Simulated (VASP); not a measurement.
# H2 in VASP: single point with HSE06

Aim: the single point of H2 with HSE06.

All numbers are computed with VASP 6.6.1; they aren't measurements. Logs are shortened: lines on timing, memory, paths and dates and some standing lists are left out, and cuts for length are marked.

**1. The cell of the first run**

The cell holds a molecule in a box, 2 atoms: a = 10.000 Å, b = 10.300 Å, c = 10.600 Å, α = 90.00°, β = 90.00°, γ = 90.00°.

**2. Single point, HSE06**

Input file POSCAR:

```
H
1.0
   10.0000000000      0.0000000000      0.0000000000
    0.0000000000     10.3000000000      0.0000000000
    0.0000000000      0.0000000000     10.6000000000
H
2
Direct
    0.5000000000      0.4854370000      0.4365679895
    0.5000000000      0.4854370000      0.5068280105
```

Input file INCAR.step1:

```
SYSTEM = H
  ALGO = Normal
  EDIFF = 1E-5
  ENCUT = 400
  GGA = PE
  GGA_COMPAT = .False.
  ISIF = 2
  ISMEAR = 0
  LASPH = .True.
  LREAL = .False.
  LWAVE = .True.
  NBANDS = 8
  NELM = 120
  NELMDL = -8
  PREC = Accurate
  SIGMA = 0.01
```

Input file INCAR.step2:

```
SYSTEM = H
  ALGO = Normal
  EDIFF = 1E-6
  ENCUT = 400
  GGA = PE
  GGA_COMPAT = .False.
  HFSCREEN = 0.2079
  ISIF = 2
  ISMEAR = 0
  ISTART = 1
  LASPH = .True.
  LCHARG = .True.
  LELF = .True.
  LHFCALC = .True.
  LREAL = .False.
  LVHAR = .True.
  LWAVE = .False.
  NBANDS = 8
  NELM = 120
  PREC = Accurate
  PRECFOCK = Normal
  SIGMA = 0.01
```

Input file KPOINTS:

```
k-points
0
Gamma
  1 1 1
  0 0 0
```

Potentials or basis: VASP PAW PBE potentials, release 64 (H).

Launch:

```sh
cat potpaw_PBE.64/H/POTCAR > POTCAR
cp INCAR.step1 INCAR
mpirun -np 1 vasp_gam > vasp.out
cp INCAR.step2 INCAR
mpirun -np 1 vasp_gam > vasp.out
```

OUTCAR:

```text
SYSTEM = H
   EDIFF = 1E-6
   ENCUT = 400
   GGA = PE
   HFSCREEN = 0.2079
   ISIF = 2
   ISMEAR = 0
   ISTART = 1
   LASPH = .True.
   LHFCALC = .True.
   LREAL = .False.
   NELM = 120
   PREC = Accurate
   PRECFOCK = Normal

 ion  position               nearest neighbor table
   1  0.500  0.485  0.437-   2 0.74
   2  0.500  0.485  0.507-   1 0.74

  LATTYP: Found a simple orthorhombic cell.
 ALAT       =    10.0000000000
 B/A-ratio  =     1.0300000000
 C/A-ratio  =     1.0600000000

  Lattice vectors:

 A1 = (  10.0000000000,   0.0000000000,   0.0000000000)
 A2 = (   0.0000000000,  10.3000000000,   0.0000000000)
 A3 = (   0.0000000000,   0.0000000000,  10.6000000000)

Analysis of symmetry for initial positions (statically):
=====================================================================
 Subroutine PRICEL returns:
 Original cell was already a primitive cell.

 Routine SETGRP: Setting up the symmetry group for a
 simple orthorhombic supercell.

 Subroutine GETGRP returns: Found  8 space group operations
 (whereof  2 operations were pure point group operations)
 out of a pool of  8 trial point group operations.

The static configuration has the point symmetry C_1h.
 The point group associated with its full space group is D_2h.

Analysis of symmetry for dynamics (positions and initial velocities):
=====================================================================
 Subroutine PRICEL returns:
 Original cell was already a primitive cell.

 Routine SETGRP: Setting up the symmetry group for a
 simple orthorhombic supercell.

 Subroutine GETGRP returns: Found  8 space group operations
 (whereof  2 operations were pure point group operations)
 out of a pool of  8 trial point group operations.

The dynamic configuration has the point symmetry C_1h.
 The point group associated with its full space group is D_2h.

 Subroutine INISYM returns: Found  8 space group operations
 (whereof  2 operations are pure point group operations),
 and found     1 'primitive' translations

----------------------------------------------------------------------------------------

                                     Primitive cell

  volume of cell :    1091.8000

  direct lattice vectors                    reciprocal lattice vectors
    10.000000000  0.000000000  0.000000000     0.100000000  0.000000000  0.000000000
     0.000000000 10.300000000  0.000000000     0.000000000  0.097087379  0.000000000
     0.000000000  0.000000000 10.600000000     0.000000000  0.000000000  0.094339623

  length of vectors
    10.000000000 10.300000000 10.600000000     0.100000000  0.097087379  0.094339623

  position of ions in fractional coordinates (direct lattice)
     0.500000000  0.485437000  0.436567989
     0.500000000  0.485437000  0.506828011

  ion indices of the primitive-cell ions
   primitive index   ion index
                 1           1
                 2           2

----------------------------------------------------------------------------------------

 KPOINTS: k-points

Automatic generation of k-mesh.
 Grid dimensions read from file:
 generate k-points for:    1    1    1

 Generating k-lattice:

  Cartesian coordinates                     Fractional coordinates (reciprocal lattice)
     0.100000000  0.000000000  0.000000000     1.000000000  0.000000000  0.000000000
     0.000000000  0.097087379  0.000000000     0.000000000  1.000000000  0.000000000
     0.000000000  0.000000000  0.094339623     0.000000000  0.000000000  1.000000000

  Length of vectors
     0.100000000  0.097087379  0.094339623

  Shift w.r.t. Gamma in fractional coordinates (k-lattice)
     0.000000000  0.000000000  0.000000000

 Subroutine IBZKPT returns following result:
 ===========================================

 Found      1 irreducible k-points:

 Following reciprocal coordinates:
            Coordinates               Weight
  0.000000  0.000000  0.000000      1.000000
   k-points           NKPTS =      1   k-points in BZ     NKDIM =      1   number of bands    NBANDS=      8
   number of dos      NEDOS =    301   number of ions     NIONS =      2
   total plane-waves  NPLWV = 343000
   dimension x,y,z NGX =    70 NGY =   70 NGZ =   70
   dimension x,y,z NGXF=   140 NGYF=  140 NGZF=  140
   ions per type =               2
   NGX,Y,Z   is equivalent  to a cutoff of  11.64, 11.30, 10.98 a.u.
   NGXF,Y,Z  is equivalent  to a cutoff of  23.27, 22.60, 21.96 a.u.
 SYSTEM =  H
   PREC   = accura    normal or accurate (medium, high low for compatibility)
   ISTART =      1    job   : 0-new  1-cont  2-samecut
   ICHARG =      0    charge: 1-file 2-atom 10-const
   ISPIN  =      1    spin polarized calculation?
   LNONCOLLINEAR =      F non collinear calculations
   LSORBIT =      F    spin-orbit coupling
   LASPH  =      T    aspherical Exc in radial PAW
   ENCUT  =  400.0 eV  29.40 Ry    5.42 a.u.  16.31 16.80 17.29*2*pi/ulx,y,z
   NELM   =    120;   NELMIN=  2; NELMDL=  0     # of ELM steps
   EDIFF  = 0.1E-05   stopping-criterion for ELM
   LREAL  =      F    real-space projection
   EDIFFG = 0.1E-04   stopping-criterion for IOM
   NSW    =      0    number of steps for IOM
   IBRION =     -1    ionic relax: 0-MD 1-quasi-New 2-CG
   NFREE  =      0    steps in history (QN), initial steepest desc. (CG)
   ISIF   =      2    stress and relaxation
   ISYM   =      3    0-nonsym 1-usesym 2-fastsym
   POTIM  = 0.5000    time-step for ionic-motion
   TEBEG  =    0.0;   TEEND  =   0.0 temperature during run
   PSTRESS=    0.0 pullay stress
   NELECT =       2.0000    total number of electrons
   NUPDOWN=      -1.0000    fix difference up-down
   EMIN   =  10.00;   EMAX   =-10.00  energy-range for DOS
   EFERMI =   0.00;   METHOD = LEGACY
   ISMEAR =     0;   SIGMA  =   0.01  broadening in eV -4-tet -1-fermi 0-gaus
   EFERMI_NEDOS =   21; number of points for ismear=-14 and -15
   IALGO  =     38    algorithm
   IMIX   =      1    mixing-type and parameters
     AMIX     =   0.40;   BMIX     =  1.00
     AMIX_MAG =   1.60;   BMIX_MAG =  1.00
  volume/ion in A,a.u.               =     545.90      3683.92
  Fermi-wavevector in a.u.,A,eV,Ry     =   0.200311  0.378532  0.545924  0.040124
  Thomas-Fermi vector in A             =   0.954346
   LORBIT       =      0    0 simple, 1 ext, 2 COOP (PROOUT), +10 PAW based schemes
   GGA     = PE    functional components
   LHFCALC =     T    Hartree Fock is set to
   PRECFOCK=normal    Normal, Fast or Accurate (Low or Medium for compatibility)
   ENCUT4O =  -1.0   cutoff for four orbital integrals eV
   NKREDX  =     1    reduce k-point grid by
   NKREDY  =     1    reduce k-point grid by
   NKREDZ  =     1    reduce k-point grid by
   AEXX    =    0.2500 exact exchange contribution
   HFSCREEN=    0.2079 screening length (either q_TF or 0.3 A-1)
   HFSCREENC=   0.2079 screening length for correlation (either q_TF or 0.3 A-1)
   ENCUTFOCK=  -1.0 apply spherical cutoff to Coloumb kernel
   IVDW    =     0    specifies the selected vdW correction
   LEPSILON=     F    determine dielectric tensor
   LRPA    =     F    only Hartree local field effects (RPA)
 non-spin polarized calculation
 Gauss-broadening in eV      SIGMA  =   0.01
  energy-cutoff  :      400.00
  volume of cell :     1091.80
 maximum number of plane-waves:      9924
 NGX is ok and might be reduce to    70

 number of electron       2.0000002 magnetization

 Free energy of the ion-electron system (eV)
  ---------------------------------------------------
  ext. energy  EPLUGINS =         0.00000000
  ---------------------------------------------------
  free energy    TOTEN  =        -7.80871870 eV

  energy without entropy =       -7.80871870  energy(sigma->0) =       -7.80871870

 E-fermi : -11.4630     XC(G=0):  -0.4129

 val. band max:      -11.5390346560   @ k =   0.0000   0.0000   0.0000
 cond. band min:      -0.2223155941   @ k =   0.0000   0.0000   0.0000
 fundamental gap:     11.3167190619
 Fermi energy:       -11.4630186071

 k-point     1 :       0.0000    0.0000    0.0000
  band No.  band energies     occupation
      1     -11.5390      2.00000
      2      -0.2223      0.00000
      3       0.5217      0.00000
      4       0.9294      0.00000
      5       0.9951      0.00000
      6       1.1391      0.00000
      7       1.2246      0.00000
      8       1.3087      0.00000

------------------------ aborting loop because EDIFF is reached ----------------------------------------

  FORCE on cell =-STRESS in cart. coord.  units (eV):
  Direction    XX          YY          ZZ          XY          YZ          ZX
  --------------------------------------------------------------------------------------
  -------------------------------------------------------------------------------------
  Total       -0.1107786     -0.1127032     -0.1346465      0.0000000     -0.0000000      0.0000000
  in kB       -0.1625636     -0.1653878     -0.1975889      0.0000000     -0.0000000      0.0000000
  external PRESSURE =      -0.1751801 kB  Pullay stress =       0.0000000 kB

 VOLUME and BASIS-vectors are now :
 -----------------------------------------------------------------------------
  energy-cutoff  :      400.00
  volume of cell :     1091.80
      direct lattice vectors                 reciprocal lattice vectors
    10.000000000  0.000000000  0.000000000     0.100000000  0.000000000  0.000000000
     0.000000000 10.300000000  0.000000000     0.000000000  0.097087379  0.000000000
     0.000000000  0.000000000 10.600000000     0.000000000  0.000000000  0.094339623

 POSITION                                       TOTAL-FORCE (eV/Angst)
 -----------------------------------------------------------------------------------
      5.00000      5.00000      4.62762         0.000000     -0.000000     -0.012168
      5.00000      5.00000      5.37238         0.000000      0.000000      0.012168
 -----------------------------------------------------------------------------------
    total drift:                                0.000000     -0.000008     -0.000001

  FREE ENERGIE OF THE ION-ELECTRON SYSTEM (eV)
  ---------------------------------------------------
  free  energy   TOTEN  =        -7.8087186992 eV

  energy  without entropy=       -7.8087186992  energy(sigma->0) =       -7.80871870
```

It took 92 s on 1 thread of Intel Xeon 8481C, shared host; peak memory 0.74 GiB.

What came out:

| Item | Value |
| --- | --- |
| Free energy | -7.8087 eV |
| Largest force | 0.012 eV/Å |
| Gap between the frontier levels | 11.32 eV |

Forces on the atoms (eV/Å):
```
H    0.000  0.000 -0.012
H    0.000  0.000  0.012
```

Levels at points of the mesh, in eV from the valence-band top:
```
           k point  band 1  band 2  band 3  band 4  band 5  band 6
(0.00, 0.00, 0.00)    0.00   11.32   12.06   12.47   12.53   12.68
```

Caveat: the PAW data sets were made with another functional, which shifts forces and pressure a little.
